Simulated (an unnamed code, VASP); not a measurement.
This is a calculation of MgSe for VASP 6.6.1.

INCAR

```
SYSTEM = MgSe
ALGO     = Normal         ! electronic algorithm
EDIFF    = 1E-6           ! SCF threshold, eV
ENCUT    = 600            ! plane-wave cutoff, eV
GGA      = PE             ! functional
GGA_COMPAT= .False.      
ISIF     = 2              ! what is computed and relaxed
ISMEAR   = 0              ! smearing method
LASPH    = .True.         ! aspherical terms in the spheres
LCHARG   = .True.         ! write CHGCAR
LELF     = .True.         ! ELF
LREAL    = .False.        ! projectors in reciprocal space
LVHAR    = .True.       
LWAVE    = .False.        ! write WAVECAR
NBANDS   = 11             ! bands
NELM     = 120            ! most SCF steps
PREC     = Accurate       ! precision mode
SIGMA    = 0.028000000000000004 ! smearing width, eV
```

The input KPOINTS:

```
k-points
0
Gamma
  8 8 8
  0 0 0
```

The input POSCAR:

```
MgSe
1.0
    0.0000000000      2.7255000000      2.7255000000
    2.7255000000      0.0000000000      2.7255000000
    2.7255000000      2.7255000000      0.0000000000
Se Mg
1 1
Direct
    0.5000000000      0.5000000000      0.5000000000
    0.0000000000      0.0000000000      0.0000000000
```

Potentials or basis: VASP PAW PBE potentials, release 64 (Se, Mg).

Run with:

```sh
$ cat potpaw_PBE.64/Se/POTCAR potpaw_PBE.64/Mg/POTCAR > POTCAR
$ mpirun -np 1 vasp_std > vasp.out
```

Translate it to the unnamed code. Potentials there: unnamed-code PAW.

As run (the cutoff follows the program's own potentials):

input.yaml

```yaml
crystal:
  lattice:
    - [0.0, 2.7255, 2.7255]
    - [2.7255, 0.0, 2.7255]
    - [2.7255, 2.7255, 0.0]
  atoms:
    - { symbol: Se, position: [0.5, 0.5, 0.5] }
    - { symbol: Mg, position: [0.0, 0.0, 0.0] }
hamiltonian:
  xc: pbe
  pseudopotentials: { kind: paw }
kpoints:
  mp_grid: { grid: [8, 8, 8] }
scf:
  occupations: { method: gaussian, width: 0.028 }
output:
  forces: true
  stress: true
  eigenvalues: true
```

Potentials or basis: unnamed-code PAW.

The run is started by

```bash
$ dft run input.yaml --threads 2 --pin off --max-ram 5632MiB --backend cpu --events-out ev --progress --plain --runs-dir out
```

Both were run:

|  | VASP | unnamed code | unnamed code less VASP |
| --- | --- | --- | --- |
| gap on the k mesh at the Fermi level (eV) | 1.80 | 1.82 | +0.023 |
| least direct gap on the mesh (eV) | 2.60 | 2.61 | +0.010 |
| pressure (GPa) | 1.9 | 2.0 | +0.12 |

VASP's potentials hold 8 valence electrons a cell and the unnamed code's 26, so a difference there can come from the potentials and not from the codes.

Time and hardware:

|  | VASP | unnamed code |
| --- | --- | --- |
| wall time | not given | 0.74 s |
| run on | 1 core | 2 threads |
| processor | Intel Xeon Platinum 8488C (Sapphire Rapids) | Arm Neoverse V2 |
| launch command | `mpirun -np 1 vasp_std > vasp.out` | `dft run input.yaml --threads 2 --pin off --max-ram 5632MiB --backend cpu --events-out ev --progress --plain --runs-dir out` |

Each run was timed once on a shared host, so it is rough. A run may also have computed things that aren't shown. The unnamed code was a development build.
